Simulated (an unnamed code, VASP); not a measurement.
Two plane-wave programs on Sn

```
Sn
1.0
    -2.89432    2.89432    1.56149
     2.89432   -2.89432    1.56149
     2.89432    2.89432   -1.56149
Sn
2
Direct
  0.00000 0.00000 0.00000
  0.75000 0.25000 0.50000
```

Alike in both runs: functional LDA; k mesh 16 × 16 × 16; occupations gaussian, width 0.1 eV; no spin polarisation.

The unnamed code relaxed the structure, and its values are those at the end. VASP's run is a single point on that final structure, the one shown.

|  | VASP | unnamed code |
| --- | --- | --- |
| version | VASP 6.6.1 | unnamed code |
| potentials or method | VASP PAW LDA potentials, release 64 (Sn_d), cutoff 520 eV | scalar-relativistic, plane waves, PAW |
| valence electrons in the cell | 28 | 28 |

```tsv
	VASP	unnamed code	unnamed code less VASP
gap on the k mesh at the Fermi level (eV)	none	none	-
pressure (GPa)	0.0	0.0	-0.03
```

LDA's correlation is that of Perdew and Zunger in VASP and of Perdew and Wang (1992) in the unnamed code. A gap of «none» marks a metal or a gap that the smearing closes.

Run times:

- unnamed code: 25 s of wall time on 4 threads of an Arm Neoverse V2, started by `dft run input.yaml --threads 4 --pin off --max-ram 10240MiB --backend cpu --events-out ev --progress --plain --runs-dir out`.

Each time is that of a single run on a shared host, so it is rough. The unnamed code's time covers its whole relaxation, of 6 steps. The unnamed code was a development build.
